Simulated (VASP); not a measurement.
# Pd3I in VASP: notebook

The runs below take Pd3I through single point, relaxation of cell and atoms, with PBE, PBE+D4.

All numbers are computed with VASP 6.6.1; they aren't measurements. Logs are shortened: lines on timing, memory, paths and dates and some standing lists are left out, and cuts for length are marked.

**1. The cell of the first run**

It takes space group I4/mmm (No. 139, tetragonal). Conventional cell: a = 4.350 Å, b = 4.350 Å, c = 7.854 Å, α = 90.00°, β = 90.00°, γ = 90.00°. I (site symmetry 4/mmm) has 14 Pd at 2.93 to 3.93 Å within 4.0 Å. Pd (site symmetry 4/mmm) has 8 Pd at 2.93 Å and 6 I at 3.08 to 3.93 Å within 4.0 Å. Within 4.0 Å of Pd (site symmetry -4m2) lie 4 I at 2.93 Å and 10 Pd at 2.93 to 3.93 Å.

**2. Single point, PBE**

The input, INCAR:

```
ALGO = Normal
EDIFF = 1E-7
ENCUT = 520
GGA = PE
ISIF = 2
ISMEAR = -1
LASPH = T
LCHARG = F
LREAL = F
LWAVE = F
NBANDS = 26
NELM = 100
PREC = Accurate
SIGMA = 0.05
```

The input, KPOINTS:

```
k-points
0
Gamma
  9 9 9
```

The input, POSCAR:

```
Pd3I
1.0
   -2.1752015689      2.1752015689      3.9269146649
    2.1752015689     -2.1752015689      3.9269146649
    2.1752015689      2.1752015689     -3.9269146649
I Pd
1 3
Direct
    0.0000000000      0.0000000000      0.0000000000
    0.5000000000      0.5000000000      0.0000000000
    0.2500000000      0.7500000000      0.5000000000
    0.7500000000      0.2500000000      0.5000000000
```

Potentials or basis: VASP PAW PBE potentials, release 64 (I, Pd).

On the command line:

```sh
> cat potpaw_PBE.64/I/POTCAR potpaw_PBE.64/Pd/POTCAR > POTCAR
> mpirun -np 1 vasp_std > vasp.out
```

OUTCAR:

```text
EDIFF = 1E-7
   ENCUT = 520
   GGA = PE
   ISIF = 2
   ISMEAR = -1
   LASPH = T
   LREAL = F
   NELM = 100
   PREC = Accurate

 ion  position               nearest neighbor table
   1  0.000  0.000  0.000-   4 2.93   3 2.93   4 2.93   3 2.93   3 2.93   4 2.93   3 2.93   4 2.93
                             2 3.08   2 3.08   2 3.08   2 3.08
   2  0.500  0.500  0.000-   3 2.93   4 2.93   3 2.93   4 2.93   3 2.93   4 2.93   3 2.93   4 2.93
                             1 3.08   1 3.08   1 3.08   1 3.08
   3  0.250  0.750  0.500-   1 2.93   2 2.93   1 2.93   2 2.93   1 2.93   2 2.93   1 2.93   2 2.93
                             4 3.08   4 3.08   4 3.08   4 3.08
   4  0.750  0.250  0.500-   2 2.93   1 2.93   2 2.93   1 2.93   1 2.93   2 2.93   1 2.93   2 2.93
                             3 3.08   3 3.08   3 3.08   3 3.08

  LATTYP: Found a body centered tetragonal cell.
 ALAT       =     4.3504031378
 C/A-ratio  =     1.8053106990

  Lattice vectors:

 A1 = (  -2.1752015689,   2.1752015689,   3.9269146649)
 A2 = (   2.1752015689,  -2.1752015689,   3.9269146649)
 A3 = (   2.1752015689,   2.1752015689,  -3.9269146649)

Analysis of symmetry for initial positions (statically):
=====================================================================
 Subroutine PRICEL returns:
 Original cell was already a primitive cell.

 Routine SETGRP: Setting up the symmetry group for a
 body centered tetragonal supercell.

 Subroutine GETGRP returns: Found 16 space group operations
 (whereof 16 operations were pure point group operations)
 out of a pool of 16 trial point group operations.

The static configuration has the point symmetry D_4h.

Analysis of symmetry for dynamics (positions and initial velocities):
=====================================================================
 Subroutine PRICEL returns:
 Original cell was already a primitive cell.

 Routine SETGRP: Setting up the symmetry group for a
 body centered tetragonal supercell.

 Subroutine GETGRP returns: Found 16 space group operations
 (whereof 16 operations were pure point group operations)
 out of a pool of 16 trial point group operations.

The dynamic configuration has the point symmetry D_4h.

 Subroutine INISYM returns: Found 16 space group operations
 (whereof 16 operations are pure point group operations),
 and found     1 'primitive' translations

----------------------------------------------------------------------------------------

                                     Primitive cell

  volume of cell :      74.3208

  direct lattice vectors                    reciprocal lattice vectors
    -2.175201569  2.175201569  3.926914665     0.000000000  0.229863755  0.127326424
     2.175201569 -2.175201569  3.926914665     0.229863755  0.000000000  0.127326424
     2.175201569  2.175201569 -3.926914665     0.229863755  0.229863755  0.000000000

  length of vectors
     4.988352686  4.988352686  4.988352686     0.262772457  0.262772457  0.325076439

  position of ions in fractional coordinates (direct lattice)
     0.000000000  0.000000000  0.000000000
     0.500000000  0.500000000  0.000000000
     0.250000000  0.750000000  0.500000000
     0.750000000  0.250000000  0.500000000

  ion indices of the primitive-cell ions
   primitive index   ion index
                 1           1
                 2           2
                 3           3
                 4           4

----------------------------------------------------------------------------------------

 KPOINTS: k-points

Automatic generation of k-mesh.
 Grid dimensions read from file:
 generate k-points for:    9    9    9

 Generating k-lattice:

  Cartesian coordinates                     Fractional coordinates (reciprocal lattice)
     0.000000000  0.025540417  0.014147380     0.111111111  0.000000000  0.000000000
     0.025540417  0.000000000  0.014147380     0.000000000  0.111111111  0.000000000
     0.025540417  0.025540417  0.000000000     0.000000000  0.000000000  0.111111111

  Length of vectors
     0.029196940  0.029196940  0.036119604

  Shift w.r.t. Gamma in fractional coordinates (k-lattice)
     0.000000000  0.000000000  0.000000000

 Subroutine IBZKPT returns following result:
 ===========================================

 Found     75 irreducible k-points:

 Following reciprocal coordinates:
            Coordinates               Weight
  0.000000  0.000000  0.000000      1.000000
  0.111111  0.000000  0.000000      8.000000
  0.222222 -0.000000  0.000000      8.000000
  0.333333  0.000000  0.000000      8.000000
  0.444444 -0.000000  0.000000      8.000000
  0.111111  0.111111  0.000000      8.000000
[... 16 lines left out ...]
 -0.333333  0.333333  0.000000      4.000000
  0.444444  0.444444  0.000000      8.000000
 [... further k-points ...]
   k-points           NKPTS =     75   k-points in BZ     NKDIM =     75   number of bands    NBANDS=     26
   number of dos      NEDOS =    301   number of ions     NIONS =      4
   total plane-waves  NPLWV =  64000
   dimension x,y,z NGX =    40 NGY =   40 NGZ =   40
   dimension x,y,z NGXF=    80 NGYF=   80 NGZF=   80
   ions per type =               1   3
   NGX,Y,Z   is equivalent  to a cutoff of  13.33, 13.33, 13.33 a.u.
   NGXF,Y,Z  is equivalent  to a cutoff of  26.66, 26.66, 26.66 a.u.
 SYSTEM =  unknown system
   PREC   = accura    normal or accurate (medium, high low for compatibility)
   ISTART =      0    job   : 0-new  1-cont  2-samecut
   ICHARG =      2    charge: 1-file 2-atom 10-const
   ISPIN  =      1    spin polarized calculation?
   LNONCOLLINEAR =      F non collinear calculations
   LSORBIT =      F    spin-orbit coupling
   LASPH  =      T    aspherical Exc in radial PAW
   ENCUT  =  520.0 eV  38.22 Ry    6.18 a.u.   9.28  9.28  9.28*2*pi/ulx,y,z
   NELM   =    100;   NELMIN=  2; NELMDL= -5     # of ELM steps
   EDIFF  = 0.1E-06   stopping-criterion for ELM
   LREAL  =      F    real-space projection
   EDIFFG = 0.1E-05   stopping-criterion for IOM
   NSW    =      0    number of steps for IOM
   IBRION =     -1    ionic relax: 0-MD 1-quasi-New 2-CG
   NFREE  =      0    steps in history (QN), initial steepest desc. (CG)
   ISIF   =      2    stress and relaxation
   ISYM   =      2    0-nonsym 1-usesym 2-fastsym
   POTIM  = 0.5000    time-step for ionic-motion
   TEBEG  =    0.0;   TEEND  =   0.0 temperature during run
   PSTRESS=    0.0 pullay stress
   NELECT =      37.0000    total number of electrons
   NUPDOWN=      -1.0000    fix difference up-down
   EMIN   =  10.00;   EMAX   =-10.00  energy-range for DOS
   EFERMI =   0.00;   METHOD = LEGACY
   ISMEAR =    -1;   SIGMA  =   0.05  broadening in eV -4-tet -1-fermi 0-gaus
   EFERMI_NEDOS =   21; number of points for ismear=-14 and -15
   IALGO  =     38    algorithm
   IMIX   =      4    mixing-type and parameters
     AMIX     =   0.40;   BMIX     =  1.00
     AMIX_MAG =   1.60;   BMIX_MAG =  1.00
  volume/ion in A,a.u.               =      18.58       125.39
  Fermi-wavevector in a.u.,A,eV,Ry     =   1.297494  2.451908 22.905270  1.683490
  Thomas-Fermi vector in A             =   2.428883
   LORBIT       =      0    0 simple, 1 ext, 2 COOP (PROOUT), +10 PAW based schemes
   GGA     = PE    functional components
   LHFCALC =     F    Hartree Fock is set to
   AEXX    =    0.0000 exact exchange contribution
   IVDW    =     0    specifies the selected vdW correction
   LEPSILON=     F    determine dielectric tensor
   LRPA    =     F    only Hartree local field effects (RPA)
 non-spin polarized calculation
  energy-cutoff  :      520.00
  volume of cell :       74.32
 maximum number of plane-waves:      2027
 NGX is ok and might be reduce to    40

 number of electron      36.9999999 magnetization

 Free energy of the ion-electron system (eV)
  ---------------------------------------------------
  ext. energy  EPLUGINS =         0.00000000
  ---------------------------------------------------
  free energy    TOTEN  =       -16.44391006 eV

  energy without entropy =      -16.41880602  energy(sigma->0) =      -16.43135804

 E-fermi :   9.0392     XC(G=0): -11.8899

 val. band max:        9.0306487267   @ k =  -0.2222  -0.4444   0.1111
 cond. band min:       9.0521014706   @ k =   0.3333   0.1111   0.0000
 fundamental gap:      0.0214527438
 Fermi energy:         9.0391816651

 k-point     1 :       0.0000    0.0000    0.0000
  band No.  band energies     occupation
      1      -5.8118      2.00000
      2       3.5545      2.00000
      3       3.7247      2.00000
      4       3.7247      2.00000
      5       4.9815      2.00000
      6       5.4142      2.00000
[... 18 lines left out ...]
     25      15.6090      0.00000
     26      15.6913      0.00000

 k-point     2 :       0.1111    0.0000    0.0000
  band No.  band energies     occupation
      1      -5.7717      2.00000
      2       3.4185      2.00000
      3       3.5735      2.00000
      4       3.7005      2.00000
      5       5.1239      2.00000
      6       5.5198      2.00000
[... 18 lines left out ...]
     25      16.1500      0.00000
     26      16.7466      0.00000

 k-point     3 :       0.2222   -0.0000    0.0000
  band No.  band energies     occupation
      1      -5.6676      2.00000
      2       2.9537      2.00000
      3       3.4741      2.00000
      4       3.6560      2.00000
      5       5.4432      2.00000
      6       5.7590      2.00000
[... 18 lines left out ...]
     25      16.3364      0.00000
     26      16.8796      0.00000

 k-point     4 :       0.3333    0.0000    0.0000
  band No.  band energies     occupation
      1      -5.5441      2.00000
      2       2.5133      2.00000
      3       3.3959      2.00000
      4       3.6278      2.00000
      5       5.7053      2.00000
      6       5.9235      2.00000
[... 18 lines left out ...]
     25      16.5982      0.00000
     26      17.4129      0.00000

 k-point     5 :       0.4444   -0.0000    0.0000
  band No.  band energies     occupation
      1      -5.4603      2.00000
      2       2.2542      2.00000
      3       3.3456      2.00000
      4       3.6197      2.00000
      5       5.7992      2.00000
      6       5.9420      2.00000
[... 18 lines left out ...]
     25      17.4173      0.00000
     26      17.4925      0.00000

 k-point     6 :       0.1111    0.1111    0.0000
  band No.  band energies     occupation
      1      -5.7204      2.00000
      2       3.1680      2.00000
      3       3.4972      2.00000
      4       3.7658      2.00000
      5       5.3370      2.00000
      6       5.6052      2.00000
[... 427 lines left out ...]
 k-point    21 :       0.4444    0.3333    0.0000
  band No.  band energies     occupation
      1      -5.3670      2.00000
      2       2.6950      2.00000
      3       3.3277      2.00000
      4       3.5621      2.00000
      5       5.6376      2.00000
      6       5.7309      2.00000
[... 18 lines left out ...]
     25      16.5763      0.00000
     26      17.7701      0.00000

 k-point    22 :      -0.4444    0.3333   -0.0000
  band No.  band energies     occupation
      1      -5.3879      2.00000
      2       2.4730      2.00000
      3       3.6055      2.00000
      4       3.6921      2.00000
      5       5.5053      2.00000
      6       5.8074      2.00000
[... 18 lines left out ...]
     25      16.6089      0.00000
     26      17.5462      0.00000

 k-point    23 :      -0.3333    0.3333    0.0000
  band No.  band energies     occupation
      1      -5.4425      2.00000
      2       2.3990      2.00000
      3       3.6864      2.00000
      4       3.7632      2.00000
      5       5.5987      2.00000
      6       5.8141      2.00000
[... 18 lines left out ...]
     25      16.5321      0.00000
     26      18.4330      0.00000

 k-point    24 :       0.4444    0.4444    0.0000
  band No.  band energies     occupation
      1      -5.3482      2.00000
      2       2.6102      2.00000
      3       3.5844      2.00000
      4       3.6818      2.00000
      5       5.3456      2.00000
      6       5.6006      2.00000
[... 18 lines left out ...]
     25      16.6716      0.00000
     26      16.9131      0.00000

 [... further k-points ...]

------------------------ aborting loop because EDIFF is reached ----------------------------------------

  FORCE on cell =-STRESS in cart. coord.  units (eV):
  Direction    XX          YY          ZZ          XY          YZ          ZX
  --------------------------------------------------------------------------------------
  -------------------------------------------------------------------------------------
  Total       -1.9594149     -1.9594149     -2.1309178      0.0000000      0.0000000      0.0000000
  in kB      -42.2402529    -42.2402529    -45.9374427      0.0000000      0.0000000      0.0000000
  external PRESSURE =     -43.4726495 kB  Pullay stress =       0.0000000 kB

 VOLUME and BASIS-vectors are now :
 -----------------------------------------------------------------------------
  energy-cutoff  :      520.00
  volume of cell :       74.32
      direct lattice vectors                 reciprocal lattice vectors
    -2.175201569  2.175201569  3.926914665     0.000000000  0.229863755  0.127326424
     2.175201569 -2.175201569  3.926914665     0.229863755  0.000000000  0.127326424
     2.175201569  2.175201569 -3.926914665     0.229863755  0.229863755  0.000000000

 POSITION                                       TOTAL-FORCE (eV/Angst)
 -----------------------------------------------------------------------------------
      0.00000      0.00000      0.00000        -0.000000      0.000000     -0.000000
      0.00000      0.00000      3.92691        -0.000000      0.000000     -0.000000
      2.17520      0.00000      1.96346        -0.000000     -0.000000     -0.000000
      0.00000      2.17520      1.96346         0.000000     -0.000000      0.000000
 -----------------------------------------------------------------------------------
    total drift:                               -0.000000     -0.000000      0.000000

  FREE ENERGIE OF THE ION-ELECTRON SYSTEM (eV)
  ---------------------------------------------------
  free  energy   TOTEN  =       -16.4439100611 eV

  energy  without entropy=      -16.4188060230  energy(sigma->0) =      -16.43135804
```

Run time: 2.3 min. Hardware: 1 thread of Intel Xeon Platinum 8559C (Emerald Rapids), shared host; peak memory 0.32 GiB.

Results:

```yaml
Free_energy: -16.4439 eV
Pressure: -4.3 GPa
Band_gap_on_the_k_mesh: zero (an odd number of electrons rules out a gap without spin polarisation)
```

Stress tensor (GPa, compression positive):
```
-4.22  0.00  0.00
 0.00 -4.22  0.00
 0.00  0.00 -4.59
```

Caveat: the cell stands under tension; spin-orbit coupling is left out, which moves the levels of the heavy elements.

**3. Single point, PBE**

This run uses another cell than the first one, of 18.94 Å³/atom.

The input, INCAR:

```
SYSTEM = Pd3I
PREC = Accurate
ENCUT = 520
EDIFF = 1E-6
ISMEAR = -1
SIGMA = 0.05
LREAL = .False.
LASPH = .True.
NELM = 60
ALGO = Normal
ISIF = 2
LWAVE = .False.
LCHARG = .False.
GGA = PE
NBANDS = 26
```

The input, KPOINTS:

```
regular mesh
0
Gamma
  9 9 9
  0 0 0
```

The input, POSCAR:

```
Pd3I
1.0
   -2.1890567295      2.1890567295      3.9519275346
    2.1890567295     -2.1890567295      3.9519275346
    2.1890567295      2.1890567295     -3.9519275346
I Pd
1 3
Direct
    0.0000000000      0.0000000000      0.0000000000
    0.5000000000      0.5000000000      0.0000000000
    0.2500000000      0.7500000000      0.5000000000
    0.7500000000      0.2500000000      0.5000000000
```

Potentials or basis: VASP PAW PBE potentials, release 64 (I, Pd).

On the command line:

```sh
> cat potpaw_PBE.64/I/POTCAR potpaw_PBE.64/Pd/POTCAR > POTCAR
> mpirun -np 1 vasp_std > vasp.out
```

Run time: 1.9 min. Hardware: 1 thread of Intel Xeon Platinum 8559C (Emerald Rapids), shared host; peak memory 0.31 GiB.

It converged, with:

```yaml
Free_energy: -16.3984 eV
Pressure: -5.9 GPa
Band_gap_on_the_k_mesh: zero (an odd number of electrons rules out a gap without spin polarisation)
```

Stress tensor (GPa, compression positive):
```
-5.81  0.00  0.00
 0.00 -5.81  0.00
 0.00  0.00 -6.22
```

Levels at points of the mesh, in eV from the Fermi level:
| k point | band 16 | band 17 | band 18 | band 19 | band 20 | band 21 | band 22 | band 23 |
| --- | --- | --- | --- | --- | --- | --- | --- | --- |
| (0.00, 0.00, 0.00) | -0.97 | -0.82 | -0.34 | -0.04 | -0.04 | 4.78 | 4.78 | 5.11 |

Caveat: the cell stands under tension; spin-orbit coupling is left out, which moves the levels of the heavy elements.

[end of part 1 of 2]

The gap in the log of VASP goes by the Fermi energy; the results here count the filled bands.